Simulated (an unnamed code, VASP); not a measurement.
## ZrO2: VASP beside the unnamed code

INCAR

```
SYSTEM = ZrO2
PREC     = Accurate       ! precision mode
ENCUT    = 600            ! plane-wave cutoff, eV
EDIFF    = 1E-6           ! SCF threshold, eV
ISMEAR   = -1             ! smearing method
SIGMA    = 0.05           ! smearing width, eV
LREAL    = .False.        ! projectors in reciprocal space
LASPH    = .True.         ! aspherical terms in the spheres
NELM     = 120            ! most SCF steps
ALGO     = Normal         ! electronic algorithm
ISIF     = 2              ! what is computed and relaxed
LWAVE    = .False.        ! write WAVECAR
LCHARG   = .False.        ! write CHGCAR
GGA      = CA             ! functional
NBANDS   = 33             ! bands
GGA_COMPAT= .False.
```

File KPOINTS:

```
Automatic mesh
0
Gamma
  9 9 9
  0 0 0
```

Contents of POSCAR:

```
ZrO2
1.0
   -2.0208979526      2.0208979526      5.3812909834
    2.0208979526     -2.0208979526      5.3812909834
    2.0208979526      2.0208979526     -5.3812909834
Zr O
2 4
Direct
    0.7500000000      0.2500000000      0.5000000000
    0.0000000000      0.0000000000      0.0000000000
    0.5483924700      0.0483924700      0.5000000000
    0.9516075300      0.4516075300      0.5000000000
    0.2016075300      0.2016075300      0.0000000000
    0.7983924700      0.7983924700      0.0000000000
```

Contents of input.yaml:

```yaml
crystal:
  lattice:
    - [-2.0208979526, 2.0208979526, 5.3812909834]
    - [2.0208979526, -2.0208979526, 5.3812909834]
    - [2.0208979526, 2.0208979526, -5.3812909834]
  atoms:
    - { symbol: Zr, position: [0.75, 0.25, 0.5] }
    - { symbol: Zr, position: [0.0, 0.0, 0.0] }
    - { symbol: O, position: [0.54839247, 0.04839247, 0.5] }
    - { symbol: O, position: [0.95160753, 0.45160753, 0.5] }
    - { symbol: O, position: [0.20160753, 0.20160753, 0.0] }
    - { symbol: O, position: [0.79839247, 0.79839247, 0.0] }
kpoints:
  mp_grid: { grid: [9, 9, 9] }
scf:
  occupations: { method: fermi_dirac, width: 0.05 }
hamiltonian:
  xc: lda
  pseudopotentials: { kind: all_electron, lapw: { basis_error: 0.002 } }
output:
  forces: true
  stress: true
  eigenvalues: true
```

Change from the starting cell: volume scaled by 1.02.

Alike in both runs: task single point; functional LDA; k mesh 9 × 9 × 9; occupations fermi-dirac, width 0.05 eV; no spin polarisation.

|  | VASP | unnamed code |
| --- | --- | --- |
| version | VASP 6.6.1 | unnamed code |
| potentials or method | VASP PAW LDA potentials, release 64 (Zr_sv, O), cutoff 600 eV | all-electron LAPW, scalar-relativistic |

The unnamed code gave:

| Quantity | Value |
| --- | --- |
| gap on the k mesh at the Fermi level (eV) | 3.76 |
| least direct gap on the mesh (eV) | 3.99 |
| pressure (GPa) | -9.7 |
| traceless stress, the component that is largest in VASP (GPa) | -0.49 |
| rms of the force components (eV/Å) | 0.107 |

**Question.** Estimate VASP's values.

**Answer.** gap on the k mesh at the Fermi level (eV): 3.75; least direct gap on the mesh (eV): 3.97; pressure (GPa): -9.3; traceless stress, the component that is largest in VASP (GPa): -0.45; rms of the force components (eV/Å): 0.102.

LDA's correlation is that of Perdew and Zunger in VASP and of Perdew and Wang (1992) in the unnamed code. Atom by atom the forces differ by 0.005 eV/Å (rms over components). The unnamed code ran all-electron here, and VASP with PAW potentials.

Run times:

- unnamed code: 24 s of wall time on 4 threads of an Arm Neoverse V2, started by `dft run input.yaml --threads 4 --pin off --max-ram 12288MiB --backend cpu --events-out ev --progress --plain --runs-dir out`.

Each time is that of a single run on a host shared with other jobs, which can slow it. A time includes anything else that the run computed. The unnamed code was a development build.
